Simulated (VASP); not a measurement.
A run of VASP 6.6.1:

File INCAR:

```
ALGO     = Normal         # electronic algorithm
DIPOL    = 0.5 0.5 0.409
EDIFF    = 1E-6           # SCF threshold, eV
ENCUT    = 400            # plane-wave cutoff, eV
GGA      = PE             # functional
GGA_COMPAT= False        
IDIPOL   = 3            
ISIF     = 2              # what is computed and relaxed
ISMEAR   = 0              # smearing method
IVDW     = 12             # dispersion correction
LASPH    = True           # aspherical terms in the spheres
LCHARG   = False          # write CHGCAR
LDIPOL   = True         
LREAL    = False          # projectors in reciprocal space
LWAVE    = False          # write WAVECAR
NBANDS   = 42             # bands
NELM     = 120            # most SCF steps
NELMDL   = -8           
PREC     = Accurate       # precision mode
SIGMA    = 0.1            # smearing width, eV
```

KPOINTS

```
k-points
0
Gamma
  9 9 1
```

The input POSCAR:

```
TePt
1.0
    3.9425953958      0.0000000000      0.0000000000
   -1.9712976979      3.4143877696      0.0000000000
    0.0000000000      0.0000000000     25.5723228354
Te Pt
4 4
Direct
    0.0000000000      0.0000000000      0.1759714997
    0.0000000000      0.0000000000      0.3338046947
    0.1666666667      0.6666666667      0.4835759934
    0.1666666667      0.6666666667      0.6414091884
    0.6666666667      0.3333333333      0.2255944503
    0.3333333333      0.6666666667      0.2841817441
   -0.5000000000      0.3333333333      0.5331989440
   -0.1666666667      0.0000000000      0.5917862378
```

Potentials or basis: VASP PAW PBE potentials, release 64 (Te, Pt).

Command:

```console
$ cat potpaw_PBE.64/Te/POTCAR potpaw_PBE.64/Pt/POTCAR > POTCAR
$ mpirun -np 1 vasp_std > vasp.out
```

Hardware: 1 thread of Oxide Virtual Turin-like Processor (shared host).

Task: How long does it take, and how much memory?

Result: It took 23 min on 1 thread of Oxide Virtual Turin-like Processor, with other jobs on the host, peak memory 0.53 GiB. Counts: scf iterations 30, k points 41.
